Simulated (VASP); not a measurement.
# CuI (Imm2) in VASP: further runs

Aim: see how the results for CuI move with the level of theory and the settings. Levels: PBE, r2SCAN. Tasks: single point.

Everything below comes from runs of VASP 6.6.1. Logs are shortened: lines on timing, memory, paths and dates and some standing lists are left out, and cuts for length are marked.

## 1. The cell of the first run

It takes space group Imm2 (No. 44, orthorhombic). The conventional cell has a = 4.240 Å, b = 4.279 Å, c = 6.024 Å, α = 90.00°, β = 90.00°, γ = 90.00°. Within 3.4 Å of Cu (site symmetry mm2) lie 4 I at 2.61 Å. Within 3.4 Å of I (site symmetry mm2) lie 4 Cu at 2.61 Å.

## 2. Single point, PBE (shear xy strain -0.9%)

The input, INCAR:

```
PREC = Accurate
ENCUT = 520
EDIFF = 1E-7
ISMEAR = -1
SIGMA = 0.02
LREAL = F
LASPH = T
NELM = 100
ALGO = Normal
ISIF = 2
LWAVE = F
LCHARG = F
GGA = PE
NBANDS = 16
```

The input, KPOINTS:

```
regular mesh
0
Gamma
  8 8 8
```

The input, POSCAR:

```
CuI
1.0
   -0.0138553974      3.0120429050      3.0120429050
    3.0120429050     -0.0138553974      3.0120429050
    2.9981875077      2.9981875077      0.0000000000
Cu I
1 1
Direct
    0.2510526792      0.2510526792      0.2489473208
   -0.0010526792     -0.0010526792      0.0010526792
```

Potentials or basis: VASP PAW PBE potentials, release 64 (Cu, I).

Command:

```
cat potpaw_PBE.64/Cu/POTCAR potpaw_PBE.64/I/POTCAR > POTCAR
mpirun -np 1 vasp_std > vasp.out
```

OUTCAR:

```text
PREC = Accurate
   ENCUT = 520
   EDIFF = 1E-7
   ISMEAR = -1
   LREAL = F
   LASPH = T
   NELM = 100
   ISIF = 2
   GGA = PE

 ion  position               nearest neighbor table
   1  0.251  0.251  0.249-   2 2.61   2 2.61   2 2.61   2 2.61
   2  0.999  0.999  0.001-   1 2.61   1 2.61   1 2.61   1 2.61

  LATTYP: Found a body centered orthorhombic cell.
 ALAT       =     4.2400774359
 B/A-ratio  =     1.0092425156
 C/A-ratio  =     1.4207490078

  Lattice vectors:

 A1 = (   0.0138553974,  -3.0120429050,  -3.0120429050)
 A2 = (  -0.0138553973,   3.0120429051,  -3.0120429050)
 A3 = (   3.0120429050,  -0.0138553974,   3.0120429050)

Analysis of symmetry for initial positions (statically):
=====================================================================
 Subroutine PRICEL returns:
 Original cell was already a primitive cell.

 Routine SETGRP: Setting up the symmetry group for a
 body centered orthorhombic supercell.

 Subroutine GETGRP returns: Found  4 space group operations
 (whereof  4 operations were pure point group operations)
 out of a pool of  8 trial point group operations.

The static configuration has the point symmetry C_2v.

Analysis of symmetry for dynamics (positions and initial velocities):
=====================================================================
 Subroutine PRICEL returns:
 Original cell was already a primitive cell.

 Routine SETGRP: Setting up the symmetry group for a
 body centered orthorhombic supercell.

 Subroutine GETGRP returns: Found  4 space group operations
 (whereof  4 operations were pure point group operations)
 out of a pool of  8 trial point group operations.

The dynamic configuration has the point symmetry C_2v.

 Subroutine INISYM returns: Found  4 space group operations
 (whereof  4 operations are pure point group operations),
 and found     1 'primitive' translations

----------------------------------------------------------------------------------------

                                     Primitive cell

  volume of cell :      54.6518

  direct lattice vectors                    reciprocal lattice vectors
    -0.013855397  3.012042905  3.012042905    -0.165240187  0.165240187  0.166000291
     3.012042905 -0.013855397  3.012042905     0.165240187 -0.165240187  0.166000291
     2.998187508  2.998187508  0.000000000     0.166767422  0.166767422 -0.166000291

  length of vectors
     4.259694460  4.259694460  4.240077436     0.286643917  0.286643917  0.288407425

  position of ions in fractional coordinates (direct lattice)
     0.251052679  0.251052679  0.248947321
     0.998947321  0.998947321  0.001052679

  ion indices of the primitive-cell ions
   primitive index   ion index
                 1           1
                 2           2

----------------------------------------------------------------------------------------

 KPOINTS: regular mesh

Automatic generation of k-mesh.
 Grid dimensions read from file:
 generate k-points for:    8    8    8

 Generating k-lattice:

  Cartesian coordinates                     Fractional coordinates (reciprocal lattice)
    -0.020655023  0.020655023  0.020750036     0.125000000  0.000000000  0.000000000
     0.020655023 -0.020655023  0.020750036     0.000000000  0.125000000  0.000000000
     0.020845928  0.020845928 -0.020750036     0.000000000  0.000000000  0.125000000

  Length of vectors
     0.035830490  0.035830490  0.036050928

  Shift w.r.t. Gamma in fractional coordinates (k-lattice)
     0.000000000  0.000000000  0.000000000

 Subroutine IBZKPT returns following result:
 ===========================================

 Found     95 irreducible k-points:

 Following reciprocal coordinates:
            Coordinates               Weight
  0.000000  0.000000  0.000000      1.000000
  0.125000  0.000000  0.000000      4.000000
  0.250000  0.000000  0.000000      4.000000
  0.375000  0.000000  0.000000      4.000000
  0.500000  0.000000  0.000000      2.000000
  0.125000  0.125000  0.000000      2.000000
[... 16 lines left out ...]
  0.125000  0.000000  0.125000      4.000000
  0.250000  0.000000  0.125000      8.000000
 [... further k-points ...]
   k-points           NKPTS =     95   k-points in BZ     NKDIM =     95   number of bands    NBANDS=     16
   number of dos      NEDOS =    301   number of ions     NIONS =      2
   total plane-waves  NPLWV =  32768
   dimension x,y,z NGX =    32 NGY =   32 NGZ =   32
   dimension x,y,z NGXF=    64 NGYF=   64 NGZF=   64
   ions per type =               1   1
   NGX,Y,Z   is equivalent  to a cutoff of  12.49, 12.49, 12.55 a.u.
   NGXF,Y,Z  is equivalent  to a cutoff of  24.98, 24.98, 25.09 a.u.
 SYSTEM =  unknown system
   PREC   = accura    normal or accurate (medium, high low for compatibility)
   ISTART =      0    job   : 0-new  1-cont  2-samecut
   ICHARG =      2    charge: 1-file 2-atom 10-const
   ISPIN  =      1    spin polarized calculation?
   LNONCOLLINEAR =      F non collinear calculations
   LSORBIT =      F    spin-orbit coupling
   LASPH  =      T    aspherical Exc in radial PAW
   ENCUT  =  520.0 eV  38.22 Ry    6.18 a.u.   7.92  7.92  7.88*2*pi/ulx,y,z
   NELM   =    100;   NELMIN=  2; NELMDL= -5     # of ELM steps
   EDIFF  = 0.1E-06   stopping-criterion for ELM
   LREAL  =      F    real-space projection
   EDIFFG = 0.1E-05   stopping-criterion for IOM
   NSW    =      0    number of steps for IOM
   IBRION =     -1    ionic relax: 0-MD 1-quasi-New 2-CG
   NFREE  =      0    steps in history (QN), initial steepest desc. (CG)
   ISIF   =      2    stress and relaxation
   ISYM   =      2    0-nonsym 1-usesym 2-fastsym
   POTIM  = 0.5000    time-step for ionic-motion
   TEBEG  =    0.0;   TEEND  =   0.0 temperature during run
   PSTRESS=    0.0 pullay stress
   NELECT =      18.0000    total number of electrons
   NUPDOWN=      -1.0000    fix difference up-down
   EMIN   =  10.00;   EMAX   =-10.00  energy-range for DOS
   EFERMI =   0.00;   METHOD = LEGACY
   ISMEAR =    -1;   SIGMA  =   0.02  broadening in eV -4-tet -1-fermi 0-gaus
   EFERMI_NEDOS =   21; number of points for ismear=-14 and -15
   IALGO  =     38    algorithm
   IMIX   =      4    mixing-type and parameters
     AMIX     =   0.40;   BMIX     =  1.00
     AMIX_MAG =   1.60;   BMIX_MAG =  1.00
  volume/ion in A,a.u.               =      27.33       184.40
  Fermi-wavevector in a.u.,A,eV,Ry     =   1.130570  2.136468 17.390820  1.278189
  Thomas-Fermi vector in A             =   2.267267
   LORBIT       =      0    0 simple, 1 ext, 2 COOP (PROOUT), +10 PAW based schemes
   GGA     = PE    functional components
   LHFCALC =     F    Hartree Fock is set to
   AEXX    =    0.0000 exact exchange contribution
   IVDW    =     0    specifies the selected vdW correction
   LEPSILON=     F    determine dielectric tensor
   LRPA    =     F    only Hartree local field effects (RPA)
 non-spin polarized calculation
  energy-cutoff  :      520.00
  volume of cell :       54.65
 maximum number of plane-waves:      1484
   NGX = 15   NGY = 15   NGZ = 15

 number of electron      18.0000014 magnetization

 Free energy of the ion-electron system (eV)
  ---------------------------------------------------
  ext. energy  EPLUGINS =         0.00000000
  ---------------------------------------------------
  free energy    TOTEN  =        -5.55643692 eV

  energy without entropy =       -5.55643692  energy(sigma->0) =       -5.55643692

 E-fermi :   5.0596     XC(G=0):  -9.0270

 val. band max:        4.6470717607   @ k =   0.0000   0.0000   0.0000
 cond. band min:       5.8356635279   @ k =   0.0000   0.0000   0.0000
 fundamental gap:      1.1885917672
 Fermi energy:         5.0595882511

 k-point     1 :       0.0000    0.0000    0.0000
  band No.  band energies     occupation
      1      -9.4712      2.00000
      2       0.8967      2.00000
      3       0.9149      2.00000
      4       0.9338      2.00000
      5       2.7094      2.00000
      6       2.7095      2.00000
[... 8 lines left out ...]
     15      14.2524      0.00000
     16      14.2541      0.00000

 k-point     2 :       0.1250    0.0000    0.0000
  band No.  band energies     occupation
      1      -9.3962      2.00000
      2       0.6069      2.00000
      3       0.9173      2.00000
      4       0.9399      2.00000
      5       2.7026      2.00000
      6       2.7035      2.00000
[... 8 lines left out ...]
     15      13.6026      0.00000
     16      13.6034      0.00000

 k-point     3 :       0.2500    0.0000    0.0000
  band No.  band energies     occupation
      1      -9.2037      2.00000
      2      -0.0999      2.00000
      3       0.9342      2.00000
      4       0.9515      2.00000
      5       2.6981      2.00000
      6       2.7012      2.00000
[... 8 lines left out ...]
     15      13.4202      0.00000
     16      13.5837      0.00000

 k-point     4 :       0.3750    0.0000    0.0000
  band No.  band energies     occupation
      1      -8.9919      2.00000
      2      -0.7869      2.00000
      3       0.9466      2.00000
      4       0.9577      2.00000
      5       2.7164      2.00000
      6       2.7219      2.00000
[... 8 lines left out ...]
     15      14.2650      0.00000
     16      14.3595      0.00000
[... 324 lines left out ...]
 k-point    22 :      -0.0000   -0.0000    0.1250
  band No.  band energies     occupation
      1      -9.3946      2.00000
      2       0.6302      2.00000
      3       0.9036      2.00000
      4       0.9260      2.00000
      5       2.7027      2.00000
      6       2.7034      2.00000
[... 8 lines left out ...]
     15      13.5767      0.00000
     16      13.6214      0.00000

 k-point    23 :       0.1250    0.0000    0.1250
  band No.  band energies     occupation
      1      -9.3701      2.00000
      2       0.5812      2.00000
      3       0.8993      2.00000
      4       0.9003      2.00000
      5       2.6767      2.00000
      6       2.7225      2.00000
[... 8 lines left out ...]
     15      14.0371      0.00000
     16      14.4079      0.00000

 k-point    24 :       0.2500    0.0000    0.1250
  band No.  band energies     occupation
      1      -9.2166      2.00000
      2       0.0705      2.00000
      3       0.8877      2.00000
      4       0.8994      2.00000
      5       2.6540      2.00000
      6       2.7314      2.00000
[... 8 lines left out ...]
     15      14.2750      0.00000
     16      14.8033      0.00000

 [... further k-points ...]
[... 5 lines left out ...]
  --------------------------------------------------------------------------------------
  -------------------------------------------------------------------------------------
  Total        0.3974832      0.3974832      0.3977709      0.0688957     -0.0000000     -0.0000000
  in kB       11.6526615     11.6526615     11.6610933      2.0197535     -0.0000000     -0.0000000
  external PRESSURE =      11.6554721 kB  Pullay stress =       0.0000000 kB

 VOLUME and BASIS-vectors are now :
 -----------------------------------------------------------------------------
  energy-cutoff  :      520.00
  volume of cell :       54.65
      direct lattice vectors                 reciprocal lattice vectors
    -0.013855397  3.012042905  3.012042905    -0.165240187  0.165240187  0.166000291
     3.012042905 -0.013855397  3.012042905     0.165240187 -0.165240187  0.166000291
     2.998187508  2.998187508  0.000000000     0.166767422  0.166767422 -0.166000291

 POSITION                                       TOTAL-FORCE (eV/Angst)
 -----------------------------------------------------------------------------------
      1.49909      1.49909      1.51236        -0.000000     -0.000000      0.000045
      2.99819      2.99819      6.01774         0.000000      0.000000     -0.000045
 -----------------------------------------------------------------------------------
    total drift:                                0.000001      0.000001     -0.000668

  FREE ENERGIE OF THE ION-ELECTRON SYSTEM (eV)
  ---------------------------------------------------
  free  energy   TOTEN  =        -5.5564369236 eV

  energy  without entropy=       -5.5564369236  energy(sigma->0) =       -5.55643692
```

Run time: 30 s. Hardware: 1 thread of Intel Xeon 6975P-C (Granite Rapids), shared host; peak memory 0.23 GiB.

What came out:

```yaml
Free_energy: -5.5564 eV
Pressure: 1.2 GPa
Band_gap_on_the_k_mesh: 1.19 eV
```

Stress tensor (GPa, compression positive):
```
1.17 0.20 0.00
0.20 1.17 0.00
0.00 0.00 1.17
```

Caveat: the cell differs from its parent crystal (shear xy strain -0.9%); spin-orbit coupling is left out, which moves the levels of the heavy elements.

## 3. Single point, r2SCAN (shear xy strain -0.9%)

POSCAR is that of step 2.

The input, INCAR.step1:

```
SYSTEM = CuI
PREC = Accurate
ENCUT = 520
ISMEAR = 0
SIGMA = 0.01
LREAL = .FALSE.
LASPH = .TRUE.
NELM = 100
NBANDS = 16
GGA = PE
ALGO = Normal
EDIFF = 1E-4
LWAVE = .TRUE.
LCHARG = .FALSE.
```

The input, INCAR.step2:

```
SYSTEM = CuI
PREC = Accurate
ENCUT = 520
EDIFF = 1E-6
ISMEAR = 0
SIGMA = 0.01
LREAL = .FALSE.
LASPH = .TRUE.
NELM = 100
ALGO = Normal
ISIF = 2
LWAVE = .FALSE.
LCHARG = .TRUE.
METAGGA = R2SCAN
LMIXTAU = .TRUE.
LELF = .TRUE.
LVHAR = .TRUE.
NBANDS = 16
ISTART = 1
```

The input, KPOINTS:

```
regular mesh
0
G
  8 8 8
  0 0 0
```

Potentials or basis: VASP PAW PBE potentials, release 64 (Cu, I).

Command:

```
cat potpaw_PBE.64/Cu/POTCAR potpaw_PBE.64/I/POTCAR > POTCAR
cp INCAR.step1 INCAR
mpirun -np 1 vasp_std > vasp.out
cp INCAR.step2 INCAR
mpirun -np 1 vasp_std > vasp.out
```

It took 77 s on 1 thread of Intel Xeon 6975P-C (Granite Rapids), shared host; peak memory 0.24 GiB.

The run converged. Its results:

* Free energy: -35.7951 eV
* Pressure: -0.1 GPa
* Band gap on the k mesh: 1.66 eV

Stress tensor (GPa, compression positive):
```
-0.07  0.22  0.00
 0.22 -0.07  0.00
 0.00  0.00 -0.07
```

Levels at points of the mesh, in eV from the valence-band top:
```tsv
k point	band 5	band 6	band 7	band 8	band 9	band 10	band 11	band 12	band 13	band 14
(0.00, 0.00, 0.00)	-1.92	-1.92	-0.01	-0.01	0.00	1.66	5.16	5.22	5.27	8.68
(0.50, 0.00, 0.00)	-1.90	-1.89	-1.86	-0.76	-0.73	2.59	5.74	5.76	7.76	9.74
(0.50, 0.50, 0.00)	-1.96	-1.84	-1.83	-1.58	-1.56	2.88	3.18	9.93	10.49	10.51
(0.00, 0.00, 0.50)	-1.89	-1.89	-1.85	-0.76	-0.74	2.53	5.70	5.71	7.74	9.78
(0.50, 0.00, 0.50)	-1.96	-1.84	-1.83	-1.57	-1.57	2.90	3.17	9.92	10.50	10.51
```

Caveat: the cell differs from its parent crystal (shear xy strain -0.9%); the PAW data sets were made with another functional, which shifts forces and pressure a little; spin-orbit coupling is left out, which moves the levels of the heavy elements.
